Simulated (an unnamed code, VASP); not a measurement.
**Two plane-wave programs on La2TaO2**

The input INCAR:

```
SYSTEM = La2TaO2
  ALGO = Normal
  EDIFF = 1E-6
  EDIFFG = -0.04
  ENCUT = 600
  GGA = PE
  IBRION = 2
  ISIF = 3
  ISMEAR = 0
  LASPH = .True.
  LCHARG = .False.
  LREAL = .False.
  LWAVE = .False.
  NELM = 60
  NSW = 90
  PREC = Accurate
  SIGMA = 0.1
```

File KPOINTS:

```
k-points
0
Gamma
  4 4 4
  0 0 0
```

File POSCAR:

```
La2TaO2
1.0
    4.1135030200      0.0000000000      0.0000000000
    0.0000000000      4.1135030200      0.0000000000
    0.0000000000      0.0000000000      5.6916120900
La Ta O
2 1 2
Direct
    0.5000000000      0.5000000000      0.0000000000
    0.5000000000      0.5000000000      0.5000000000
    0.0000000000      0.0000000000      0.0000000000
    0.0000000000      0.5000000000      0.0000000000
    0.5000000000      0.0000000000      0.0000000000
```

Input for the unnamed code:

```yaml
crystal:
  lattice:
    - [4.11350302, 0.0, 0.0]
    - [0.0, 4.11350302, 0.0]
    - [0.0, 0.0, 5.69161209]
  atoms:
    - { symbol: La, position: [0.5, 0.5, 0.0] }
    - { symbol: La, position: [0.5, 0.5, 0.5] }
    - { symbol: Ta, position: [0.0, 0.0, 0.0] }
    - { symbol: O, position: [0.0, 0.5, 0.0] }
    - { symbol: O, position: [0.5, 0.0, 0.0] }
basis:
  ecutwfc: 420
kpoints:
  mp_grid: { grid: [4, 4, 4] }
hamiltonian:
  xc: pbe
scf:
  occupations: { method: gaussian, width: 0.1 }
  lower_state_search: "off"
output:
  forces: true
  stress: true
  eigenvalues: true
relax:
  adjacent_minimum: "off"
  f_tol: 0.04
  max_steps: 70
  cell: { stress_tol: 0.4 }
```

Alike in both runs: task relaxation of cell and atoms; functional PBE; k mesh 4 × 4 × 4; occupations gaussian, width 0.1 eV; no spin polarisation.

|  | VASP | unnamed code |
| --- | --- | --- |
| version | VASP 6.6.1 | unnamed code |
| potentials or method | VASP PAW PBE potentials, release 64 (La, Ta_pv, O), cutoff 600 eV | scalar-relativistic, plane waves, PAW |
| valence electrons in the cell | 45 | 47 |

|  | VASP | unnamed code | unnamed code less VASP |
| --- | --- | --- | --- |
| gap on the k mesh at the Fermi level, each at its own relaxed structure (eV) | none | none | - |
| relaxed volume (Å³/atom) | 28.04 | 28.53 | +0.496 |
| relaxed length of the cell vector where the two differ most in proportion (Å) | 6.920 | 7.034 | +0.1146 |

A gap of «none» marks a metal or a gap that the smearing closes. VASP's potentials hold 45 valence electrons a cell and the unnamed code's 47, so a difference there can come from the potentials and not from the codes.

The k mesh is coarse, so the values compare programs but aren't converged. Neither program's run includes spin-orbit coupling. Noted on VASP's run: the volume moved by over 15 %.

How long it took:

- unnamed code: 102 s of wall time on 1 thread of an AMD EPYC (Zen 3), started by `dft run input.yaml --threads 1 --pin off --max-ram 2560MiB --backend cpu --events-out ev --progress --plain --runs-dir out`.

Each time is that of a single run on a host shared with other jobs, which can slow it. The unnamed code's time covers its whole relaxation, of 12 steps. The unnamed code was a development build. These times show the scale of the cost.
